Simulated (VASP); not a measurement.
Write the native input for VASP 6.6.1 that does the following.

| Property | Result |
| --- | --- |
| Task | single point |
| Functional | PBE |
| Potentials or basis | VASP PAW PBE potentials, release 64 (In_d, Zn, O) |
| Cutoff | 520 eV |
| k mesh | 1 × 1 × 1, shifted |
| Occupations | fermi-dirac, width 0.01 eV |
| Spin | collinear spin |
| Fixed moment | 1 μB |
| Dipole correction | no |
| Further INCAR settings | LREAL = Auto; ALGO = Normal; EDIFF = 1e-06; NBANDS = 202 |

The structure of ZnIn15O23 (a cell with a defect) lies in POSCAR:

```
ZnIn15O23
1.0
   -5.1442825100      5.1442825100      5.1442825100
    5.1442825100     -5.1442825100      5.1442825100
    5.1442825100      5.1442825100     -5.1442825100
In Zn O
15 1 23
Direct
    0.2873234503      0.5380532649      0.7624437407
    0.7172876864      0.4674336013      0.2541260122
    0.0016562076      0.5021350392      0.0042465592
   -0.0001996391      0.0013061102      0.5025003963
    0.7481519517      0.2844214907      0.5347047902
    0.2580912882      0.7299914989      0.4697665798
    0.7809582759      0.0312977562      0.7504098954
    0.2219594273      0.9747582856      0.2529017404
    0.5336581913      0.7451468679      0.2869658688
    0.7479601854      0.7825769662      0.0305163062
    0.5020325954      0.0019818118      0.0000065121
    0.2535175697      0.2207146473      0.9721206972
    0.4679536933      0.2587738907      0.7151152746
    0.9700665720      0.2531008936      0.2227770341
    0.0335680437      0.7500161573      0.7840756203
    0.5312961515      0.5137836996      0.5118455285
    0.7785124538      0.5461136698      0.5391249401
    0.5092377790      0.2379497039      0.9628877283
    0.7746283359      0.7285109231      0.2638842244
    0.5300527323      0.7606465027      0.5440493392
    0.2720551403      0.0039882141      0.0393205466
    0.4594795281      0.4640203946      0.2351432873
    0.9562536642      0.7307065646      0.9961950943
    0.7328735334      0.2272135128      0.2717920327
    0.9758909022      0.5133198837      0.2496806887
    0.2384111871      0.9705929817      0.5109956529
    0.0440065256      0.2733533777      0.0090343017
    0.0378935254      0.4955007807      0.7704460228
    0.7310703665      0.9958735723      0.9602449886
    0.2747431731      0.7412489482      0.2292969909
    0.9939589224      0.9582580254      0.7306263784
    0.7288417758      0.2675166065      0.7751866256
    0.2666049147      0.7625716497      0.7224018107
    0.2286310088      0.2744781215      0.7381463776
    0.4956043909      0.7667996445      0.0415323225
    0.0124560616      0.0495109861      0.2777619614
    0.7616311881      0.0343256809      0.4951228855
    0.5333883772      0.5404835358      0.7574270061
    0.4657906123      0.2363612414      0.4574893574
```

One way to write it, as run:

INCAR

```
SYSTEM = ZnIn15O23
PREC = Accurate
ENCUT = 520
EDIFF = 1E-6
ISMEAR = -1
SIGMA = 0.01
LREAL = Auto
LASPH = .TRUE.
NELM = 200
ALGO = Normal
ISIF = 2
LWAVE = .FALSE.
LCHARG = .FALSE.
ISPIN = 2
MAGMOM = 0.02 0 0 0 0 0 0 0 0 0 0 0 0 0.06 0 0 0.01 0.01 0.01 0.07 0.01 0.01 0.02 0.04 0.07 0.01 0.03 0.03 0.01 0.01 0.01 0.01 0.02 0.03 0 0.09 0.01 0.02 0.01
LORBIT = 11
NUPDOWN = 1.0
GGA = PE
NBANDS = 202
GGA_COMPAT = .FALSE.
```

KPOINTS

```
Automatic mesh
0
Gamma
  1 1 1
  0.25 0.25 0.25
```

Potentials or basis: VASP PAW PBE potentials, release 64 (In_d, Zn, O).

The run is started by

```bash
$ cat potpaw_PBE.64/In_d/POTCAR potpaw_PBE.64/Zn/POTCAR potpaw_PBE.64/O/POTCAR > POTCAR
$ mpirun -np 1 vasp_std > vasp.out
```

Results of the run:

- Pressure: -0.5 GPa
- Largest force: 0.031 eV/Å
- Net moment: 1.00 μB per cell
- Site moments: In +0.04, +0.00, -0.00, +0.02, +0.12 (each value once); Zn +0.01; O +0.00, +0.01, +0.02, +0.07, +0.03, +0.04, +0.06 (each value once) μB
- Valence electrons inside the program's atomic spheres: In 11.31, 11.27, 11.28, 11.32, 11.26, 11.29 (each value once); Zn 10.64; O 5.00, 4.98, 4.96, 4.99, 4.97 (each value once)

Caveat: the k points lie up to 0.86 Å⁻¹ apart, too coarse for converged energies, forces and pressures; the total moment is fixed, so each spin has its own Fermi level and the state may be an excited one.

Wall time 27 min on 1 thread of Intel Xeon 8259CL, with other jobs on the host, peak memory 1 GiB.
